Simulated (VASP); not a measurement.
# Al3Cu (P4mm) in VASP: further runs

Al3Cu is run at these levels: r2SCAN; tasks: single point.

All numbers are computed with VASP 6.6.1; they aren't measurements. Logs are shortened: lines on timing, memory, paths and dates and some standing lists are left out, and cuts for length are marked.

**1. The cell of the first run**

Symmetry: P4mm, No. 99, tetragonal system. Conventional cell: a = 3.889 Å, b = 3.889 Å, c = 3.889 Å, α = 90.00°, β = 90.00°, γ = 90.00°. Within 3.5 Å of Al (site symmetry 2mm) lie 4 Cu at 2.68 to 2.82 Å and 8 Al at 2.75 Å. Within 3.6 Å of Al (site symmetry 4mm) lie 8 Al at 2.75 Å and 4 Cu at 2.75 Å. Cu (site symmetry 4mm) has 12 Al at 2.68 to 2.82 Å within 3.5 Å.

**2. Single point, r2SCAN (atom 4 (Cu) moved -0.100 Å along Cartesian [0 0 1])**

Input file POSCAR:

```
Al3Cu
1.0
    3.8891206689      0.0000000000      0.0000000000
    0.0000000000      3.8891206689      0.0000000000
    0.0000000000      0.0000000000      3.8891206689
Al Cu
3 1
Direct
    0.0000000000      0.5000000000      0.5000000000
    0.5000000000      0.0000000000      0.5000000000
    0.5000000000      0.5000000000      0.0000000000
    0.0000000000      0.0000000000     -0.0257127532
```

Input file INCAR.step1:

```
ALGO = Normal
EDIFF = 1E-4
ENCUT = 520
GGA = PE
ISMEAR = 0
LASPH = T
LCHARG = F
LREAL = F
LWAVE = T
NBANDS = 18
NELM = 100
PREC = Accurate
SIGMA = 0.15
```

Input file INCAR.step2:

```
ALGO = Normal
EDIFF = 1E-6
ENCUT = 520
ISIF = 2
ISMEAR = 0
ISTART = 1
LASPH = T
LCHARG = F
LMIXTAU = T
LREAL = F
LWAVE = F
METAGGA = R2SCAN
NBANDS = 18
NELM = 100
PREC = Accurate
SIGMA = 0.15
```

Input file KPOINTS:

```
k-points
0
Gamma
  12 12 12
```

Potentials or basis: VASP PAW PBE potentials, release 64 (Al, Cu).

The run is started by

```console
> cat potpaw_PBE.64/Al/POTCAR potpaw_PBE.64/Cu/POTCAR > POTCAR
> cp INCAR.step1 INCAR
> mpirun -np 1 vasp_std > vasp.out
> cp INCAR.step2 INCAR
> mpirun -np 1 vasp_std > vasp.out
```

OUTCAR:

```text
EDIFF = 1E-6
   ENCUT = 520
   ISIF = 2
   ISMEAR = 0
   ISTART = 1
   LASPH = T
   LREAL = F
   METAGGA = R2SCAN
   NELM = 100
   PREC = Accurate

 ion  position               nearest neighbor table
   1  0.000  0.500  0.500-   4 2.68   4 2.68   2 2.75   3 2.75   2 2.75   3 2.75   2 2.75   3 2.75
                             3 2.75   2 2.75   4 2.82   4 2.82
   2  0.500  0.000  0.500-   4 2.68   4 2.68   1 2.75   3 2.75   1 2.75   3 2.75   3 2.75   1 2.75
                             3 2.75   1 2.75   4 2.82   4 2.82
   3  0.500  0.500  0.000-   1 2.75   2 2.75   1 2.75   2 2.75   2 2.75   2 2.75   1 2.75   1 2.75
                             4 2.75   4 2.75   4 2.75   4 2.75
   4  0.000  0.000  0.974-   1 2.68   2 2.68   1 2.68   2 2.68   3 2.75   3 2.75   3 2.75   3 2.75
                             2 2.82   1 2.82   2 2.82   1 2.82

  LATTYP: Found a simple cubic cell.
 ALAT       =     3.8891206689

  Lattice vectors:

 A1 = (   3.8891206689,   0.0000000000,   0.0000000000)
 A2 = (   0.0000000000,   3.8891206689,   0.0000000000)
 A3 = (   0.0000000000,   0.0000000000,   3.8891206689)

Analysis of symmetry for initial positions (statically):
=====================================================================
 Subroutine PRICEL returns:
 Original cell was already a primitive cell.

 Routine SETGRP: Setting up the symmetry group for a
 simple cubic supercell.

 Subroutine GETGRP returns: Found  8 space group operations
 (whereof  8 operations were pure point group operations)
 out of a pool of 48 trial point group operations.

The static configuration has the point symmetry C_4v.

Analysis of symmetry for dynamics (positions and initial velocities):
=====================================================================
 Subroutine PRICEL returns:
 Original cell was already a primitive cell.

 Routine SETGRP: Setting up the symmetry group for a
 simple cubic supercell.

 Subroutine GETGRP returns: Found  8 space group operations
 (whereof  8 operations were pure point group operations)
 out of a pool of 48 trial point group operations.

The dynamic configuration has the point symmetry C_4v.

 Subroutine INISYM returns: Found  8 space group operations
 (whereof  8 operations are pure point group operations),
 and found     1 'primitive' translations

----------------------------------------------------------------------------------------

                                     Primitive cell

  volume of cell :      58.8240

  direct lattice vectors                    reciprocal lattice vectors
     3.889120669  0.000000000  0.000000000     0.257127532  0.000000000  0.000000000
     0.000000000  3.889120669  0.000000000     0.000000000  0.257127532  0.000000000
     0.000000000  0.000000000  3.889120669     0.000000000  0.000000000  0.257127532

  length of vectors
     3.889120669  3.889120669  3.889120669     0.257127532  0.257127532  0.257127532

  position of ions in fractional coordinates (direct lattice)
     0.000000000  0.500000000  0.500000000
     0.500000000  0.000000000  0.500000000
     0.500000000  0.500000000  0.000000000
     0.000000000  0.000000000  0.974287247

  ion indices of the primitive-cell ions
   primitive index   ion index
                 1           1
                 2           2
                 3           3
                 4           4

----------------------------------------------------------------------------------------

 KPOINTS: k-points

Automatic generation of k-mesh.
 Grid dimensions read from file:
 generate k-points for:   12   12   12

 Generating k-lattice:

  Cartesian coordinates                     Fractional coordinates (reciprocal lattice)
     0.021427294  0.000000000  0.000000000     0.083333333  0.000000000  0.000000000
     0.000000000  0.021427294  0.000000000     0.000000000  0.083333333  0.000000000
     0.000000000  0.000000000  0.021427294     0.000000000  0.000000000  0.083333333

  Length of vectors
     0.021427294  0.021427294  0.021427294

  Shift w.r.t. Gamma in fractional coordinates (k-lattice)
     0.000000000  0.000000000  0.000000000

 Subroutine IBZKPT returns following result:
 ===========================================

 Found    196 irreducible k-points:

 Following reciprocal coordinates:
            Coordinates               Weight
  0.000000  0.000000  0.000000      1.000000
  0.083333  0.000000  0.000000      4.000000
  0.000000  0.000000  0.083333      2.000000
  0.166667  0.000000  0.000000      4.000000
  0.000000  0.000000  0.166667      2.000000
  0.250000  0.000000  0.000000      4.000000
[... 16 lines left out ...]
  0.000000  0.333333  0.083333      8.000000
  0.083333  0.000000  0.333333      8.000000
 [... further k-points ...]
   k-points           NKPTS =    196   k-points in BZ     NKDIM =    196   number of bands    NBANDS=     18
   number of dos      NEDOS =    301   number of ions     NIONS =      4
   total plane-waves  NPLWV =  27000
   dimension x,y,z NGX =    30 NGY =   30 NGZ =   30
   dimension x,y,z NGXF=    60 NGYF=   60 NGZF=   60
   ions per type =               3   1
   NGX,Y,Z   is equivalent  to a cutoff of  12.82, 12.82, 12.82 a.u.
   NGXF,Y,Z  is equivalent  to a cutoff of  25.65, 25.65, 25.65 a.u.
 SYSTEM =  unknown system
   PREC   = accura    normal or accurate (medium, high low for compatibility)
   ISTART =      1    job   : 0-new  1-cont  2-samecut
   ICHARG =      0    charge: 1-file 2-atom 10-const
   ISPIN  =      1    spin polarized calculation?
   LNONCOLLINEAR =      F non collinear calculations
   LSORBIT =      F    spin-orbit coupling
   LASPH  =      T    aspherical Exc in radial PAW
   ENCUT  =  520.0 eV  38.22 Ry    6.18 a.u.   7.23  7.23  7.23*2*pi/ulx,y,z
   NELM   =    100;   NELMIN=  2; NELMDL=  0     # of ELM steps
   EDIFF  = 0.1E-05   stopping-criterion for ELM
   LREAL  =      F    real-space projection
   EDIFFG = 0.1E-04   stopping-criterion for IOM
   NSW    =      0    number of steps for IOM
   IBRION =     -1    ionic relax: 0-MD 1-quasi-New 2-CG
   NFREE  =      0    steps in history (QN), initial steepest desc. (CG)
   ISIF   =      2    stress and relaxation
   ISYM   =      2    0-nonsym 1-usesym 2-fastsym
   POTIM  = 0.5000    time-step for ionic-motion
   TEBEG  =    0.0;   TEEND  =   0.0 temperature during run
   PSTRESS=    0.0 pullay stress
   NELECT =      20.0000    total number of electrons
   NUPDOWN=      -1.0000    fix difference up-down
   EMIN   =  10.00;   EMAX   =-10.00  energy-range for DOS
   EFERMI =   0.00;   METHOD = LEGACY
   ISMEAR =     0;   SIGMA  =   0.15  broadening in eV -4-tet -1-fermi 0-gaus
   EFERMI_NEDOS =   21; number of points for ismear=-14 and -15
   IALGO  =     38    algorithm
   IMIX   =      4    mixing-type and parameters
     AMIX     =   0.40;   BMIX     =  1.00
     AMIX_MAG =   1.60;   BMIX_MAG =  1.00
  volume/ion in A,a.u.               =      14.71        99.24
  Fermi-wavevector in a.u.,A,eV,Ry     =   1.142615  2.159230 17.763358  1.305570
  Thomas-Fermi vector in A             =   2.279313
   LORBIT       =      0    0 simple, 1 ext, 2 COOP (PROOUT), +10 PAW based schemes
   METAGGA = R2SCAN    functional components
   LHFCALC =     F    Hartree Fock is set to
   AEXX    =    0.0000 exact exchange contribution
   IVDW    =     0    specifies the selected vdW correction
   LEPSILON=     F    determine dielectric tensor
   LRPA    =     F    only Hartree local field effects (RPA)
 non-spin polarized calculation
 Gauss-broadening in eV      SIGMA  =   0.15
  energy-cutoff  :      520.00
  volume of cell :       58.82
 maximum number of plane-waves:      1622
 NGX is ok and might be reduce to    30

 number of electron      19.9999998 magnetization

 Free energy of the ion-electron system (eV)
  ---------------------------------------------------
  ext. energy  EPLUGINS =         0.00000000
  ---------------------------------------------------
  free energy    TOTEN  =       -31.16024401 eV

  energy without entropy =      -31.14760560  energy(sigma->0) =      -31.15392481

 E-fermi :   8.4911     XC(G=0): -11.6562

 val. band max:        8.4883893291   @ k =   0.0833   0.0833   0.0000
 cond. band min:       8.4952048898   @ k =   0.0000   0.0833   0.0833
 fundamental gap:      0.0068155606
 Fermi energy:         8.4910510409

 k-point     1 :       0.0000    0.0000    0.0000
  band No.  band energies     occupation
      1      -3.4745      2.00000
      2       3.9356      2.00000
      3       3.9374      2.00000
      4       4.6907      2.00000
      5       4.6907      2.00000
      6       4.6999      2.00000
[... 10 lines left out ...]
     17      15.7662      0.00000
     18      15.7900      0.00000

 k-point     2 :       0.0833    0.0000    0.0000
  band No.  band energies     occupation
      1      -3.4022      2.00000
      2       3.7883      2.00000
      3       3.9521      2.00000
      4       4.6435      2.00000
      5       4.6458      2.00000
      6       4.6979      2.00000
[... 10 lines left out ...]
     17      16.0511      0.00000
     18      16.1151      0.00000

 k-point     3 :       0.0000    0.0000    0.0833
  band No.  band energies     occupation
      1      -3.4023      2.00000
      2       3.7897      2.00000
      3       3.9506      2.00000
      4       4.6418      2.00000
      5       4.6418      2.00000
      6       4.7024      2.00000
[... 10 lines left out ...]
     17      16.0313      0.00000
     18      16.0313      0.00000

 k-point     4 :       0.1667    0.0000    0.0000
  band No.  band energies     occupation
      1      -3.1860      2.00000
      2       3.1443      2.00000
      3       3.9936      2.00000
      4       4.5385      2.00000
      5       4.5410      2.00000
      6       4.7043      2.00000
[... 375 lines left out ...]
      4       4.2998      2.00000
      5       4.3551      2.00000
      6       4.6989      2.00000
[... 10 lines left out ...]
     17      15.3005      0.00000
     18      16.7633      0.00000

 k-point    23 :       0.0000    0.3333    0.0833
  band No.  band energies     occupation
      1      -2.2610      2.00000
      2       1.1015      2.00000
      3       4.0453      2.00000
      4       4.3047      2.00000
      5       4.3494      2.00000
      6       4.6985      2.00000
[... 10 lines left out ...]
     17      15.2934      0.00000
     18      16.7703      0.00000

 k-point    24 :       0.0833    0.0000    0.3333
  band No.  band energies     occupation
      1      -2.2627      2.00000
      2       1.1060      2.00000
      3       4.0407      2.00000
      4       4.2998      2.00000
      5       4.3470      2.00000
      6       4.7032      2.00000
[... 10 lines left out ...]
     17      15.2925      0.00000
     18      16.7517      0.00000

 [... further k-points ...]

------------------------ aborting loop because EDIFF is reached ----------------------------------------

  FORCE on cell =-STRESS in cart. coord.  units (eV):
  Direction    XX          YY          ZZ          XY          YZ          ZX
  --------------------------------------------------------------------------------------
  -------------------------------------------------------------------------------------
  Total        0.0096402      0.0096402      0.0395870      0.0000000     -0.0000000      0.0000000
  in kB        0.2625694      0.2625694      1.0782229      0.0000000     -0.0000000      0.0000000
  external PRESSURE =       0.5344539 kB  Pullay stress =       0.0000000 kB

 VOLUME and BASIS-vectors are now :
 -----------------------------------------------------------------------------
  energy-cutoff  :      520.00
  volume of cell :       58.82
      direct lattice vectors                 reciprocal lattice vectors
     3.889120669  0.000000000  0.000000000     0.257127532  0.000000000  0.000000000
     0.000000000  3.889120669  0.000000000     0.000000000  0.257127532  0.000000000
     0.000000000  0.000000000  3.889120669     0.000000000  0.000000000  0.257127532

 POSITION                                       TOTAL-FORCE (eV/Angst)
 -----------------------------------------------------------------------------------
      0.00000      1.94456      1.94456         0.000000     -0.000000     -0.119618
      1.94456      0.00000      1.94456        -0.000000      0.000000     -0.119618
      1.94456      1.94456      0.00000         0.000000     -0.000000      0.020517
      0.00000      0.00000      3.78912         0.000000      0.000000      0.218719
 -----------------------------------------------------------------------------------
    total drift:                                0.000000     -0.000000      0.000787

  FREE ENERGIE OF THE ION-ELECTRON SYSTEM (eV)
  ---------------------------------------------------
  free  energy   TOTEN  =       -31.1602440140 eV

  energy  without entropy=      -31.1476056012  energy(sigma->0) =      -31.15392481
```

Wall time 10 min (1 thread of Intel Xeon Platinum 8488C (Sapphire Rapids), shared host); peak memory 0.32 GiB.

What came out:

```yaml
Free_energy: -31.1602 eV
Pressure: 0.1 GPa
Largest_force: 0.219 eV/Å
Band_gap_on_the_k_mesh: zero (bands 10 and 11 overlap by 4.17 eV)
```

Forces on the atoms (eV/Å):
```
Al   0.000  0.000 -0.120
Al   0.000  0.000 -0.120
Al   0.000  0.000  0.021
Cu   0.000  0.000  0.219
```

Stress tensor (GPa, compression positive):
```
0.03 0.00 0.00
0.00 0.03 0.00
0.00 0.00 0.11
```

Caveat: the cell differs from its parent crystal (atom 4 (Cu) moved -0.100 Å along Cartesian [0 0 1]); the PAW data sets were made with another functional, which shifts forces and pressure a little.

(Continued in part 2 of 2.)
